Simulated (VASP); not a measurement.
# Ca (I4/mmm) in VASP: further runs

Runs on Ca. Level: PBEsol. Tasks: single point.

Everything below comes from runs of VASP 6.6.1. Logs are shortened: lines on timing, memory, paths and dates and some standing lists are left out, and cuts for length are marked.

### Step 1. The cell of the first run

The structure is tetragonal, space group I4/mmm (No. 139). The conventional cell has a = 4.154 Å, b = 4.154 Å, c = 4.409 Å, α = 90.00°, β = 90.00°, γ = 90.00°. Ca (site symmetry 4/mmm) has 14 Ca at 3.67 to 4.41 Å within 4.8 Å.

### Step 2. Single point, PBEsol (biaxial strain in the a-b plane: -4.0 %)

Input file INCAR:

```
  ALGO = Fast
  EDIFF = 1E-6
  ENCUT = 520
  GGA = PS
  ISIF = 2
  ISMEAR = 0
  LASPH = T
  LCHARG = F
  LREAL = F
  LWAVE = F
  NBANDS = 17
  NELM = 60
  PREC = Accurate
  SIGMA = 0.1
```

Input file KPOINTS:

```
k-points
0
Gamma
  10 10 10
```

Input file POSCAR:

```
Ca
1.0
    4.1544196493      0.0000000000      0.0000000000
    0.0000000000      4.1544196493      0.0000000000
    0.0000000000      0.0000000000      4.4094354260
Ca
2
Direct
    0.0000000000      0.0000000000      0.5000000000
    0.5000000000      0.5000000000      0.0000000000
```

Potentials or basis: VASP PAW PBE potentials, release 64 (Ca_sv).

Started as:

```
$ cat potpaw_PBE.64/Ca_sv/POTCAR > POTCAR
$ mpirun -np 1 vasp_std > vasp.out
```

OUTCAR:

```text
EDIFF = 1E-6
   ENCUT = 520
   GGA = PS
   ISIF = 2
   ISMEAR = 0
   LASPH = T
   LREAL = F
   NELM = 60
   PREC = Accurate

 ion  position               nearest neighbor table
   1  0.000  0.000  0.500-
   2  0.500  0.500  0.000-

  LATTYP: Found a simple tetragonal cell.
 ALAT       =     4.1544196493
 C/A-ratio  =     1.0613842121

  Lattice vectors:

 A1 = (   4.1544196493,   0.0000000000,   0.0000000000)
 A2 = (   0.0000000000,   4.1544196493,   0.0000000000)
 A3 = (   0.0000000000,   0.0000000000,   4.4094354260)

Analysis of symmetry for initial positions (statically):
=====================================================================
 Subroutine PRICEL returns following result:

  LATTYP: Found a body centered tetragonal cell.
 ALAT       =     4.1544196493
 C/A-ratio  =     1.0613842121

  Lattice vectors:

 A1 = (  -2.0772098247,  -2.0772098247,  -2.2047177130)
 A2 = (   2.0772098247,   2.0772098247,  -2.2047177130)
 A3 = (   2.0772098247,  -2.0772098247,   2.2047177130)

   2 primitive cells build up your supercell.

 Routine SETGRP: Setting up the symmetry group for a
 simple tetragonal supercell.

 Subroutine GETGRP returns: Found 16 space group operations
 (whereof 16 operations were pure point group operations)
 out of a pool of 16 trial point group operations.

The static configuration has the point symmetry D_4h.

Analysis of symmetry for dynamics (positions and initial velocities):
=====================================================================
 Subroutine PRICEL returns following result:

  LATTYP: Found a body centered tetragonal cell.
 ALAT       =     4.1544196493
 C/A-ratio  =     1.0613842121

  Lattice vectors:

 A1 = (  -2.0772098247,  -2.0772098247,  -2.2047177130)
 A2 = (   2.0772098247,   2.0772098247,  -2.2047177130)
 A3 = (   2.0772098247,  -2.0772098247,   2.2047177130)

   2 primitive cells build up your supercell.

 Routine SETGRP: Setting up the symmetry group for a
 simple tetragonal supercell.

 Subroutine GETGRP returns: Found 16 space group operations
 (whereof 16 operations were pure point group operations)
 out of a pool of 16 trial point group operations.

The dynamic configuration has the point symmetry D_4h.

 Subroutine INISYM returns: Found 16 space group operations
 (whereof 16 operations are pure point group operations),
[... 89 lines left out ...]
   LNONCOLLINEAR =      F non collinear calculations
   LSORBIT =      F    spin-orbit coupling
   LASPH  =      T    aspherical Exc in radial PAW
   ENCUT  =  520.0 eV  38.22 Ry    6.18 a.u.   7.72  7.72  8.20*2*pi/ulx,y,z
   NELM   =     60;   NELMIN=  2; NELMDL= -5     # of ELM steps
   EDIFF  = 0.1E-05   stopping-criterion for ELM
   LREAL  =      F    real-space projection
   EDIFFG = 0.1E-04   stopping-criterion for IOM
   NSW    =      0    number of steps for IOM
   IBRION =     -1    ionic relax: 0-MD 1-quasi-New 2-CG
   NFREE  =      0    steps in history (QN), initial steepest desc. (CG)
   ISIF   =      2    stress and relaxation
   ISYM   =      2    0-nonsym 1-usesym 2-fastsym
   POTIM  = 0.5000    time-step for ionic-motion
   TEBEG  =    0.0;   TEEND  =   0.0 temperature during run
   PSTRESS=    0.0 pullay stress
   NELECT =      20.0000    total number of electrons
   NUPDOWN=      -1.0000    fix difference up-down
   EMIN   =  10.00;   EMAX   =-10.00  energy-range for DOS
   EFERMI =   0.00;   METHOD = LEGACY
   ISMEAR =     0;   SIGMA  =   0.10  broadening in eV -4-tet -1-fermi 0-gaus
   EFERMI_NEDOS =   21; number of points for ismear=-14 and -15
   IALGO  =     68    algorithm
   IMIX   =      4    mixing-type and parameters
     AMIX     =   0.40;   BMIX     =  1.00
     AMIX_MAG =   1.60;   BMIX_MAG =  1.00
  volume/ion in A,a.u.               =      38.05       256.79
  Fermi-wavevector in a.u.,A,eV,Ry     =   1.048617  1.981599 14.960936  1.099598
  Thomas-Fermi vector in A             =   2.183546
   LORBIT       =      0    0 simple, 1 ext, 2 COOP (PROOUT), +10 PAW based schemes
   GGA     = PS    functional components
   LHFCALC =     F    Hartree Fock is set to
   AEXX    =    0.0000 exact exchange contribution
   IVDW    =     0    specifies the selected vdW correction
   LEPSILON=     F    determine dielectric tensor
   LRPA    =     F    only Hartree local field effects (RPA)
 non-spin polarized calculation
 RMM-DIIS sequential band-by-band and
 Gauss-broadening in eV      SIGMA  =   0.10
  energy-cutoff  :      520.00
  volume of cell :       76.10
 maximum number of plane-waves:      2076
 NGX is ok and might be reduce to    32

 number of electron      20.0000008 magnetization

 Free energy of the ion-electron system (eV)
  ---------------------------------------------------
  ext. energy  EPLUGINS =         0.00000000
  ---------------------------------------------------
  free energy    TOTEN  =        -4.22810206 eV

  energy without entropy =       -4.21462182  energy(sigma->0) =       -4.22136194

 E-fermi :   2.3661     XC(G=0):  -8.1433

 val. band max:        2.3652383430   @ k =   0.4000   0.0000   0.4000
 cond. band min:       2.3724075433   @ k =   0.4000   0.1000   0.4000
 fundamental gap:      0.0071692003
 Fermi energy:         2.3661007570

 k-point     1 :       0.0000    0.0000    0.0000
  band No.  band energies     occupation
      1     -39.2722      2.00000
      2     -39.2296      2.00000
      3     -20.4004      2.00000
      4     -20.3878      2.00000
      5     -20.3878      2.00000
      6     -20.2499      2.00000
[... 457 lines left out ...]
      4     -20.3707      2.00000
      5     -20.3656      2.00000
      6     -20.2917      2.00000
[... 9 lines left out ...]
     16       5.4708      0.00000
     17       5.5728      0.00000

 [... further k-points ...]

------------------------ aborting loop because EDIFF is reached ----------------------------------------

  FORCE on cell =-STRESS in cart. coord.  units (eV):
  Direction    XX          YY          ZZ          XY          YZ          ZX
  --------------------------------------------------------------------------------------
  -------------------------------------------------------------------------------------
  Total        0.5192186      0.5192186      0.5811898      0.0000000     -0.0000000      0.0000000
  in kB       10.9309291     10.9309291     12.2355885      0.0000000     -0.0000000      0.0000000
  external PRESSURE =      11.3658156 kB  Pullay stress =       0.0000000 kB

 VOLUME and BASIS-vectors are now :
 -----------------------------------------------------------------------------
  energy-cutoff  :      520.00
  volume of cell :       76.10
      direct lattice vectors                 reciprocal lattice vectors
     4.154419649  0.000000000  0.000000000     0.240707508  0.000000000  0.000000000
     0.000000000  4.154419649  0.000000000     0.000000000  0.240707508  0.000000000
     0.000000000  0.000000000  4.409435426     0.000000000  0.000000000  0.226786403

 POSITION                                       TOTAL-FORCE (eV/Angst)
 -----------------------------------------------------------------------------------
      0.00000      0.00000      2.20472         0.000000     -0.000000      0.000000
      2.07721      2.07721      0.00000        -0.000000      0.000000     -0.000000
 -----------------------------------------------------------------------------------
    total drift:                                0.000000     -0.000000     -0.000000

  FREE ENERGIE OF THE ION-ELECTRON SYSTEM (eV)
  ---------------------------------------------------
  free  energy   TOTEN  =        -4.2281020571 eV

  energy  without entropy=       -4.2146218172  energy(sigma->0) =       -4.22136194
```

OSZICAR:

```text
N       E                     dE             d eps       ncg     rms          rms(c)
DAV:   1     0.172472039048E+03    0.17247E+03   -0.10157E+04  4284   0.108E+03
DAV:   2     0.519494980288E+01   -0.16728E+03   -0.16526E+03  4753   0.319E+02
DAV:   3    -0.391844895313E+01   -0.91134E+01   -0.90370E+01  8209   0.548E+01
DAV:   4    -0.424161422432E+01   -0.32317E+00   -0.32258E+00  5587   0.104E+01
DAV:   5    -0.425551271057E+01   -0.13898E-01   -0.13892E-01  7163   0.142E+00    0.309E+00
RMM:   6    -0.423580572780E+01    0.19707E-01   -0.15917E-02  4571   0.134E+00    0.191E+00
RMM:   7    -0.422759676274E+01    0.82090E-02   -0.41944E-02  4951   0.240E+00    0.143E-01
RMM:   8    -0.422769818544E+01   -0.10142E-03   -0.11338E-02  5527   0.976E-01    0.471E-02
RMM:   9    -0.422799734948E+01   -0.29916E-03   -0.36939E-03  6461   0.471E-01    0.488E-02
RMM:  10    -0.422808126973E+01   -0.83920E-04   -0.54481E-04  6561   0.169E-01    0.883E-02
RMM:  11    -0.422808792334E+01   -0.66536E-05   -0.36745E-04  6641   0.150E-01    0.339E-02
RMM:  12    -0.422809768454E+01   -0.97612E-05   -0.11912E-04  6694   0.568E-02    0.294E-02
RMM:  13    -0.422810001060E+01   -0.23261E-05   -0.29988E-05  5673   0.204E-02    0.155E-02
RMM:  14    -0.422810204614E+01   -0.20355E-05   -0.61539E-06  4943   0.175E-02    0.155E-03
RMM:  15    -0.422810205708E+01   -0.10940E-07   -0.45501E-06  4533   0.716E-03
   1 F= -.42281021E+01 E0= -.42213619E+01  d E =-.134802E-01
```

Wall time 68 s (1 thread of Intel Xeon 6975P-C (Granite Rapids), shared host); peak memory 0.27 GiB.

What came out:

| Property | Result |
| --- | --- |
| Free energy | -4.2281 eV |
| Pressure | 1.1 GPa |
| Band gap on the k mesh | zero (bands 10 and 11 overlap by 0.32 eV) |

Caveat: the cell differs from its parent crystal (biaxial strain in the a-b plane: -4.0 %); the PAW data sets were made with another functional, which shifts forces and pressure a little.

### Step 3. Single point, PBEsol (biaxial strain in the a-b plane: +2.0 %, then relaxed in part)

Input file INCAR:

```
PREC = Accurate ; ENCUT = 520
EDIFF = 1E-6 ; ISMEAR = 0
SIGMA = 0.1 ; LREAL = False
LASPH = True ; NELM = 80
ALGO = Fast ; ISIF = 2
LWAVE = False ; LCHARG = False
GGA = PS ; NBANDS = 17
```

Input file KPOINTS:

```
regular mesh
0
Gamma
  10 10 10
```

Input file POSCAR:

```
Ca
1.0
    4.4140708773      0.0000000000      0.0000000000
    0.0000000000      4.4140708773      0.0000000000
    0.0000000000      0.0000000000      4.1415508383
Ca
2
Direct
    0.0000000000      0.0000000000      0.5000000000
    0.5000000000      0.5000000000      0.0000000000
```

Potentials or basis: VASP PAW PBE potentials, release 64 (Ca_sv).

Started as:

```
$ cat potpaw_PBE.64/Ca_sv/POTCAR > POTCAR
$ mpirun -np 1 vasp_std > vasp.out
```

It took 88 s on 1 thread of Intel Xeon 6975P-C (Granite Rapids), shared host; peak memory 0.29 GiB.

Results (log left out):

```yaml
Free_energy: -4.2443 eV
Pressure: 0.0 GPa
Band_gap_on_the_k_mesh: zero (bands 10 and 11 overlap by 0.44 eV)
```

Levels at points of the mesh, in eV from the Fermi level:
| k point | band 8 | band 9 | band 10 | band 11 | band 12 | band 13 |
| --- | --- | --- | --- | --- | --- | --- |
| (0.00, 0.00, 0.00) | -22.76 | -4.16 | -0.08 | 0.05 | 2.14 | 2.46 |
| (0.50, 0.00, 0.00) | -22.82 | -2.13 | -2.13 | 1.38 | 1.38 | 2.09 |
| (0.50, 0.50, 0.00) | -22.76 | -1.04 | -1.04 | -0.13 | -0.13 | 1.59 |
| (0.00, 0.00, 0.50) | -22.82 | -1.88 | -1.88 | 1.50 | 1.50 | 2.05 |
| (0.50, 0.00, 0.50) | -22.77 | -0.90 | -0.90 | 0.10 | 0.10 | 1.21 |
| (0.50, 0.50, 0.50) | -22.84 | 0.31 | 0.31 | 0.31 | 0.31 | 0.40 |

Caveat: the cell differs from its parent crystal (biaxial strain in the a-b plane: +2.0 %, then relaxed in part); the PAW data sets were made with another functional, which shifts forces and pressure a little.

### Step 4. Single point, PBEsol (biaxial strain in the a-b plane: -2.0 %, then relaxed in part)

Input file INCAR:

```
SYSTEM = Ca
ALGO = Fast
EDIFF = 1E-7
ENCUT = 520
GGA = PS
ISIF = 2
ISMEAR = 0
LASPH = .True.
LCHARG = .True.
LELF = .True.
LREAL = .False.
LVHAR = .True.
LWAVE = .False.
NBANDS = 17
NELM = 60
PREC = Accurate
SIGMA = 0.1
```

Input file KPOINTS:

```
k-points
0
Gamma
  10 10 10
  0 0 0
```

Input file POSCAR:

```
Ca
1.0
    4.2409700586      0.0000000000      0.0000000000
    0.0000000000      4.2409700586      0.0000000000
    0.0000000000      0.0000000000      4.5430131798
Ca
2
Direct
    0.0000000000      0.0000000000      0.5000000000
    0.5000000000      0.5000000000      0.0000000000
```

Started as:

```
$ cat potpaw_PBE.64/Ca_sv/POTCAR > POTCAR
$ mpirun -np 1 vasp_std > vasp.out
```

Run time: 1.7 min. Hardware: 1 thread of Intel Xeon 6975P-C (Granite Rapids), shared host; peak memory 0.28 GiB.

Results (log left out):

```
Free energy            : -4.2460 eV
Pressure               : -0.2 GPa
Band gap on the k mesh : zero (bands 10 and 11 overlap by 0.35 eV)
```

Stress tensor (GPa, compression positive):
```
-0.24  0.00  0.00
 0.00 -0.24  0.00
 0.00  0.00 -0.02
```

Levels at points of the mesh, in eV from the Fermi level:
| k point | band 7 | band 8 | band 9 | band 10 | band 11 | band 12 | band 13 | band 14 |
| --- | --- | --- | --- | --- | --- | --- | --- | --- |
| (0.00, 0.00, 0.00) | -22.80 | -22.79 | -4.14 | -0.08 | 0.09 | 2.24 | 2.24 | 2.54 |
| (0.50, 0.00, 0.00) | -22.85 | -22.85 | -1.96 | -1.96 | 1.45 | 1.45 | 1.91 | 1.91 |
| (0.50, 0.50, 0.00) | -22.81 | -22.81 | -0.85 | -0.85 | 0.17 | 0.17 | 1.08 | 1.08 |
| (0.00, 0.00, 0.50) | -22.85 | -22.85 | -2.21 | -2.21 | 1.37 | 1.37 | 2.34 | 2.34 |
| (0.50, 0.00, 0.50) | -22.79 | -22.79 | -0.98 | -0.98 | -0.06 | -0.06 | 1.47 | 1.47 |
| (0.50, 0.50, 0.50) | -22.86 | -22.86 | 0.28 | 0.28 | 0.38 | 0.38 | 0.38 | 0.38 |

Caveat: the cell differs from its parent crystal (biaxial strain in the a-b plane: -2.0 %, then relaxed in part); the PAW data sets were made with another functional, which shifts forces and pressure a little.

### Step 5. The runs side by side

| cell | further INCAR settings | gap on the mesh (eV) | pressure (GPa) |
| --- | --- | --- | --- |
| a = 4.154, b = 4.154, c = 4.409 Å, 2 atoms | ALGO = Fast; EDIFF = 1e-06; NBANDS = 17 | none | 1.1 |
| a = 4.414, b = 4.414, c = 4.142 Å, 2 atoms | ALGO = Fast; EDIFF = 1e-06; NBANDS = 17 | none | 0.0 |
| a = 4.241, b = 4.241, c = 4.543 Å, 2 atoms | ALGO = Fast; EDIFF = 1e-07; NBANDS = 17 | none | -0.2 |

Alike in all rows: task single point; level PBEsol; potentials or basis VASP PAW PBE potentials, release 64 (Ca_sv); no spin polarisation; k mesh 10 × 10 × 10; cutoff (eV) 520; smearing gaussian 0.1 eV.

Caveats: the PAW data sets were made with another functional, which shifts forces and pressure a little.

Total energies depend on the potentials used, so only differences within one code and one set of settings carry meaning.

The gap in the log of VASP goes by the Fermi energy; the results here count the filled bands.